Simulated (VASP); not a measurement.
# MgSi (Fm-3m) in VASP: a series of runs

Runs on MgSi. Level: PBE. Tasks: single point, relaxation of cell and atoms.

Everything below comes from runs of VASP 6.6.1. Logs are shortened: lines on timing, memory, paths and dates and some standing lists are left out, and cuts for length are marked.

## (1) The cell of the first run

Symmetry: Fm-3m, No. 225, cubic system. The conventional cell has a = 5.496 Å, b = 5.496 Å, c = 5.496 Å, α = 90.00°, β = 90.00°, γ = 90.00°. Within 3.6 Å of Mg (site symmetry m-3m) lie 6 Si at 2.75 Å. Si (site symmetry m-3m) has 6 Mg at 2.75 Å within 3.6 Å.

## (2) Single point, PBE

Input file INCAR:

```
  PREC = Accurate
  ENCUT = 520
  EDIFF = 1E-7
  ISMEAR = 0
  SIGMA = 0.1
  LREAL = False
  LASPH = True
  NELM = 60
  ALGO = Normal
  ISIF = 2
  LWAVE = False
  LCHARG = True
  GGA = PE
  LELF = True
  LVHAR = True
  NBANDS = 10
```

Input file KPOINTS:

```
Automatic mesh
0
Gamma
  6 6 6
```

Input file POSCAR:

```
MgSi
1.0
    0.0000000000      2.7482129019      2.7482129019
    2.7482129019      0.0000000000      2.7482129019
    2.7482129019      2.7482129019      0.0000000000
Mg Si
1 1
Direct
    0.0000000000      0.0000000000      0.0000000000
    0.5000000000      0.5000000000      0.5000000000
```

Potentials or basis: VASP PAW PBE potentials, release 64 (Mg, Si).

On the command line:

```sh
$ cat potpaw_PBE.64/Mg/POTCAR potpaw_PBE.64/Si/POTCAR > POTCAR
$ mpirun -np 1 vasp_std > vasp.out
```

OUTCAR:

```text
PREC = Accurate
   ENCUT = 520
   EDIFF = 1E-7
   ISMEAR = 0
   LREAL = False
   LASPH = True
   NELM = 60
   ISIF = 2
   GGA = PE

 ion  position               nearest neighbor table
   1  0.000  0.000  0.000-   2 2.75   2 2.75   2 2.75   2 2.75   2 2.75   2 2.75
   2  0.500  0.500  0.500-   1 2.75   1 2.75   1 2.75   1 2.75   1 2.75   1 2.75

  LATTYP: Found a face centered cubic cell.
 ALAT       =     5.4964258038

  Lattice vectors:

 A1 = (   0.0000000000,   2.7482129019,   2.7482129019)
 A2 = (   2.7482129019,   0.0000000000,   2.7482129019)
 A3 = (   2.7482129019,   2.7482129019,   0.0000000000)

Analysis of symmetry for initial positions (statically):
=====================================================================
 Subroutine PRICEL returns:
 Original cell was already a primitive cell.

 Routine SETGRP: Setting up the symmetry group for a
 face centered cubic supercell.

 Subroutine GETGRP returns: Found 48 space group operations
 (whereof 48 operations were pure point group operations)
 out of a pool of 48 trial point group operations.

The static configuration has the point symmetry O_h .

Analysis of symmetry for dynamics (positions and initial velocities):
=====================================================================
 Subroutine PRICEL returns:
 Original cell was already a primitive cell.

 Routine SETGRP: Setting up the symmetry group for a
 face centered cubic supercell.

 Subroutine GETGRP returns: Found 48 space group operations
 (whereof 48 operations were pure point group operations)
 out of a pool of 48 trial point group operations.

The dynamic configuration has the point symmetry O_h .

 Subroutine INISYM returns: Found 48 space group operations
 (whereof 48 operations are pure point group operations),
 and found     1 'primitive' translations

----------------------------------------------------------------------------------------

                                     Primitive cell

  volume of cell :      41.5127

  direct lattice vectors                    reciprocal lattice vectors
     0.000000000  2.748212902  2.748212902    -0.181936414  0.181936414  0.181936414
     2.748212902  0.000000000  2.748212902     0.181936414 -0.181936414  0.181936414
     2.748212902  2.748212902  0.000000000     0.181936414  0.181936414 -0.181936414

  length of vectors
     3.886559958  3.886559958  3.886559958     0.315123113  0.315123113  0.315123113

  position of ions in fractional coordinates (direct lattice)
     0.000000000  0.000000000  0.000000000
     0.500000000  0.500000000  0.500000000

  ion indices of the primitive-cell ions
   primitive index   ion index
                 1           1
                 2           2

----------------------------------------------------------------------------------------

 KPOINTS: Automatic mesh

Automatic generation of k-mesh.
 Grid dimensions read from file:
 generate k-points for:    6    6    6

 Generating k-lattice:

  Cartesian coordinates                     Fractional coordinates (reciprocal lattice)
    -0.030322736  0.030322736  0.030322736     0.166666667  0.000000000  0.000000000
     0.030322736 -0.030322736  0.030322736     0.000000000  0.166666667  0.000000000
     0.030322736  0.030322736 -0.030322736     0.000000000  0.000000000  0.166666667

  Length of vectors
     0.052520519  0.052520519  0.052520519

  Shift w.r.t. Gamma in fractional coordinates (k-lattice)
     0.000000000  0.000000000  0.000000000

 Subroutine IBZKPT returns following result:
 ===========================================

 Found     16 irreducible k-points:

 Following reciprocal coordinates:
            Coordinates               Weight
  0.000000  0.000000  0.000000      1.000000
  0.166667  0.000000  0.000000      8.000000
  0.333333  0.000000  0.000000      8.000000
  0.500000  0.000000  0.000000      4.000000
  0.166667  0.166667  0.000000      6.000000
  0.333333  0.166667  0.000000     24.000000
[... 8 lines left out ...]
 -0.333333  0.333333  0.166667     24.000000
 -0.333333  0.500000  0.166667     12.000000
   k-points           NKPTS =     16   k-points in BZ     NKDIM =     16   number of bands    NBANDS=     10
   number of dos      NEDOS =    301   number of ions     NIONS =      2
   total plane-waves  NPLWV =  27000
   dimension x,y,z NGX =    30 NGY =   30 NGZ =   30
   dimension x,y,z NGXF=    60 NGYF=   60 NGZF=   60
   ions per type =               1   1
   NGX,Y,Z   is equivalent  to a cutoff of  12.83, 12.83, 12.83 a.u.
   NGXF,Y,Z  is equivalent  to a cutoff of  25.66, 25.66, 25.66 a.u.
 SYSTEM =  unknown system
   PREC   = accura    normal or accurate (medium, high low for compatibility)
   ISTART =      0    job   : 0-new  1-cont  2-samecut
   ICHARG =      2    charge: 1-file 2-atom 10-const
   ISPIN  =      1    spin polarized calculation?
   LNONCOLLINEAR =      F non collinear calculations
   LSORBIT =      F    spin-orbit coupling
   LASPH  =      T    aspherical Exc in radial PAW
   ENCUT  =  520.0 eV  38.22 Ry    6.18 a.u.   7.23  7.23  7.23*2*pi/ulx,y,z
   NELM   =     60;   NELMIN=  2; NELMDL= -5     # of ELM steps
   EDIFF  = 0.1E-06   stopping-criterion for ELM
   LREAL  =      F    real-space projection
   EDIFFG = 0.1E-05   stopping-criterion for IOM
   NSW    =      0    number of steps for IOM
   IBRION =     -1    ionic relax: 0-MD 1-quasi-New 2-CG
   NFREE  =      0    steps in history (QN), initial steepest desc. (CG)
   ISIF   =      2    stress and relaxation
   ISYM   =      2    0-nonsym 1-usesym 2-fastsym
   POTIM  = 0.5000    time-step for ionic-motion
   TEBEG  =    0.0;   TEEND  =   0.0 temperature during run
   PSTRESS=    0.0 pullay stress
   NELECT =       6.0000    total number of electrons
   NUPDOWN=      -1.0000    fix difference up-down
   EMIN   =  10.00;   EMAX   =-10.00  energy-range for DOS
   EFERMI =   0.00;   METHOD = LEGACY
   ISMEAR =     0;   SIGMA  =   0.10  broadening in eV -4-tet -1-fermi 0-gaus
   EFERMI_NEDOS =   21; number of points for ismear=-14 and -15
   IALGO  =     38    algorithm
   IMIX   =      4    mixing-type and parameters
     AMIX     =   0.40;   BMIX     =  1.00
     AMIX_MAG =   1.60;   BMIX_MAG =  1.00
  volume/ion in A,a.u.               =      20.76       140.07
  Fermi-wavevector in a.u.,A,eV,Ry     =   0.859142  1.623543 10.042797  0.738125
  Thomas-Fermi vector in A             =   1.976452
   LORBIT       =      0    0 simple, 1 ext, 2 COOP (PROOUT), +10 PAW based schemes
   GGA     = PE    functional components
   LHFCALC =     F    Hartree Fock is set to
   AEXX    =    0.0000 exact exchange contribution
   IVDW    =     0    specifies the selected vdW correction
   LEPSILON=     F    determine dielectric tensor
   LRPA    =     F    only Hartree local field effects (RPA)
 non-spin polarized calculation
 Gauss-broadening in eV      SIGMA  =   0.10
  energy-cutoff  :      520.00
  volume of cell :       41.51
 maximum number of plane-waves:      1139
 NGX is ok and might be reduce to    30
   NGX = 15   NGY = 15   NGZ = 15

 number of electron       6.0000000 magnetization

 Free energy of the ion-electron system (eV)
  ---------------------------------------------------
  ext. energy  EPLUGINS =         0.00000000
  ---------------------------------------------------
  free energy    TOTEN  =        -6.04301235 eV

  energy without entropy =       -6.02689334  energy(sigma->0) =       -6.03495285

 E-fermi :   3.8893     XC(G=0):  -9.1995

 val. band max:        3.7920509532   @ k =   0.5000   0.3333   0.0000
 cond. band min:       3.8911399781   @ k =   0.5000   0.3333   0.1667
 fundamental gap:      0.0990890250
 Fermi energy:         3.8893296333

 k-point     1 :       0.0000    0.0000    0.0000
  band No.  band energies     occupation
      1      -5.5620      2.00000
      2       6.0727      0.00000
      3       6.0727      0.00000
      4       6.0727      0.00000
      5       9.8800      0.00000
      6      10.1040      0.00000
      7      10.1040      0.00000
      8      10.1040      0.00000
      9      12.4729      0.00000
     10      12.4729      0.00000

 k-point     2 :       0.1667    0.0000    0.0000
  band No.  band energies     occupation
      1      -5.2016      2.00000
      2       3.9631      0.29655
      3       5.7943      0.00000
      4       5.7943      0.00000
      5       9.3646      0.00000
      6      10.4567      0.00000
      7      10.4567      0.00000
      8      11.6023      0.00000
      9      11.6023      0.00000
     10      11.8536      0.00000

 k-point     3 :       0.3333    0.0000    0.0000
  band No.  band energies     occupation
      1      -4.1933      2.00000
      2       1.0915      2.00000
      3       5.4134      0.00000
      4       5.4134      0.00000
      5       8.6788      0.00000
      6       9.3786      0.00000
      7       9.3786      0.00000
      8      12.6699      0.00000
      9      13.5935      0.00000
     10      13.5935      0.00000

 k-point     4 :       0.5000    0.0000    0.0000
  band No.  band energies     occupation
      1      -3.2613      2.00000
      2      -0.5075      2.00000
      3       5.2746      0.00000
      4       5.2746      0.00000
      5       8.4614      0.00000
      6       8.8976      0.00000
      7       8.8976      0.00000
      8      12.1899      0.00000
      9      16.3479      0.00000
     10      16.3480      0.00000
[... 118 lines left out ...]
 k-point    14 :       0.5000    0.3333    0.1667
  band No.  band energies     occupation
      1      -3.3777      2.00000
      2       1.3655      2.00000
      3       2.6203      2.00000
      4       3.8911      0.97957
      5       8.2478      0.00000
      6       9.5521      0.00000
      7      10.3513      0.00000
      8      13.7694      0.00000
      9      14.4290      0.00000
     10      16.5974      0.00000

 k-point    15 :      -0.3333    0.3333    0.1667
  band No.  band energies     occupation
      1      -2.6216      2.00000
      2       0.4785      2.00000
      3       2.1603      2.00000
      4       3.2874      2.00000
      5       8.5261      0.00000
      6       9.6722      0.00000
      7      12.0036      0.00000
      8      12.0649      0.00000
      9      14.8379      0.00000
     10      16.6512      0.00000

 k-point    16 :      -0.3333    0.5000    0.1667
  band No.  band energies     occupation
      1      -2.3555      2.00000
      2       0.8163      2.00000
      3       2.1654      2.00000
      4       2.3014      2.00000
      5       7.7217      0.00000
      6       9.1022      0.00000
      7      11.8824      0.00000
      8      13.3167      0.00000
      9      17.2188      0.00000
     10      18.0177      0.00000

------------------------ aborting loop because EDIFF is reached ----------------------------------------

  FORCE on cell =-STRESS in cart. coord.  units (eV):
  Direction    XX          YY          ZZ          XY          YZ          ZX
  --------------------------------------------------------------------------------------
  -------------------------------------------------------------------------------------
  Total        0.0423297      0.0423297      0.0423297      0.0000000      0.0000000     -0.0000000
  in kB        1.6337086      1.6337086      1.6337086      0.0000000      0.0000000     -0.0000000
  external PRESSURE =       1.6337086 kB  Pullay stress =       0.0000000 kB

 VOLUME and BASIS-vectors are now :
 -----------------------------------------------------------------------------
  energy-cutoff  :      520.00
  volume of cell :       41.51
      direct lattice vectors                 reciprocal lattice vectors
     0.000000000  2.748212902  2.748212902    -0.181936414  0.181936414  0.181936414
     2.748212902  0.000000000  2.748212902     0.181936414 -0.181936414  0.181936414
     2.748212902  2.748212902  0.000000000     0.181936414  0.181936414 -0.181936414

 POSITION                                       TOTAL-FORCE (eV/Angst)
 -----------------------------------------------------------------------------------
      0.00000      0.00000      0.00000         0.000000      0.000000     -0.000000
      2.74821      2.74821      2.74821        -0.000000     -0.000000      0.000000
 -----------------------------------------------------------------------------------
    total drift:                               -0.000000     -0.000000      0.000000

  FREE ENERGIE OF THE ION-ELECTRON SYSTEM (eV)
  ---------------------------------------------------
  free  energy   TOTEN  =        -6.0430123517 eV

  energy  without entropy=       -6.0268933401  energy(sigma->0) =       -6.03495285
```

Run time: 8.6 s. Hardware: 1 thread of Intel Xeon 6975P-C, shared host; peak memory 0.16 GiB.

What came out:

```
Free energy            : -6.0430 eV
Pressure               : 0.2 GPa
Band gap on the k mesh : zero (band 3 reaches 6.07 eV, above the bottom of band 4 at 2.30 eV)
```

Levels at points of the mesh, in eV from the Fermi level:
| k point | band 1 | band 2 | band 3 | band 4 | band 5 | band 6 |
| --- | --- | --- | --- | --- | --- | --- |
| (0.00, 0.00, 0.00) | -9.45 | 2.18 | 2.18 | 2.18 | 5.99 | 6.21 |
| (0.50, 0.00, 0.00) | -7.15 | -4.40 | 1.39 | 1.39 | 4.57 | 5.01 |
| (0.50, 0.50, 0.00) | -6.37 | -3.55 | -0.40 | -0.40 | 1.52 | 2.90 |

## (3) Relaxation of cell and atoms, PBE

This run uses another cell than the first one, of 19.34 Å³/atom, 0.932 times its volume.

Input file INCAR:

```
SYSTEM = MgSi
ALGO     = Normal         ! electronic algorithm
EDIFF    = 1E-7           ! SCF threshold, eV
EDIFFG   = -0.04          ! ionic threshold
ENCUT    = 600            ! plane-wave cutoff, eV
GGA      = PE             ! functional
IBRION   = 2              ! ionic algorithm
ISIF     = 3              ! what is computed and relaxed
ISMEAR   = 0              ! smearing method
LASPH    = .True.         ! aspherical terms in the spheres
LCHARG   = .False.        ! write CHGCAR
LREAL    = .False.        ! projectors in reciprocal space
LWAVE    = .False.        ! write WAVECAR
NELM     = 60             ! most SCF steps
NSW      = 90             ! ionic steps
PREC     = Accurate       ! precision mode
SIGMA    = 0.1            ! smearing width, eV
```

Input file KPOINTS:

```
k-points
0
Gamma
  6 6 6
  0 0 0
```

Input file POSCAR:

```
MgSi
1.0
    0.0000000000      2.6841977342      2.6841977342
    2.6841977342      0.0000000000      2.6841977342
    2.6841977342      2.6841977342      0.0000000000
Mg Si
1 1
Direct
    0.0000000000      0.0000000000      0.0000000000
    0.5000000000      0.5000000000      0.5000000000
```

Potentials or basis: VASP PAW PBE potentials, release 64 (Mg, Si).

On the command line:

```sh
$ cat potpaw_PBE.64/Mg/POTCAR potpaw_PBE.64/Si/POTCAR > POTCAR
$ mpirun -np 1 vasp_std > vasp.out
```

Wall time 9.8 s (1 thread of Intel Xeon 6975P-C, shared host); peak memory 0.17 GiB.

The run converged. Its results:

```yaml
Free_energy: -6.0431 eV
Relaxed_volume: 20.87 Å³/atom
Relaxed_cell: a = 3.894 Å, b = 3.894 Å, c = 3.894 Å, α = 60.00°, β = 60.00°, γ = 60.00°
Space_group_after_relaxing_to_0.05_Å: Fm-3m (No. 225)
Energy_gained_by_relaxing: 19.1 meV/atom
Ionic_steps: 2
Pressure_after_relaxing: -0.1 GPa
Band_gap_on_the_k_mesh: zero (band 3 reaches 6.02 eV, above the bottom of band 4 at 2.27 eV)
```

Step by step:
```tsv
step	energy change (eV)	largest force (eV/Å)	pressure (GPa)	volume (Å³)
1	0.0000	0.0000	4.42	38.68
2	-0.0383	0.0000	-0.12	41.75
```

Final structure:
```
Mg Si
1.0
     0.00000    2.75333    2.75333
     2.75333    0.00000    2.75333
     2.75333    2.75333    0.00000
Mg Si
1 1
Cartesian
  2.7533 5.5067 2.7533
  2.7533 2.7533 2.7533
```

Levels at points of the mesh, in eV from the Fermi level:
| k point | band 1 | band 2 | band 3 | band 4 | band 5 | band 6 |
| --- | --- | --- | --- | --- | --- | --- |
| (0.00, 0.00, 0.00) | -9.42 | 2.17 | 2.17 | 2.17 | 5.93 | 6.21 |
| (0.50, 0.00, 0.00) | -7.14 | -4.38 | 1.38 | 1.38 | 4.55 | 5.00 |
| (0.50, 0.50, 0.00) | -6.37 | -3.53 | -0.40 | -0.40 | 1.50 | 2.91 |
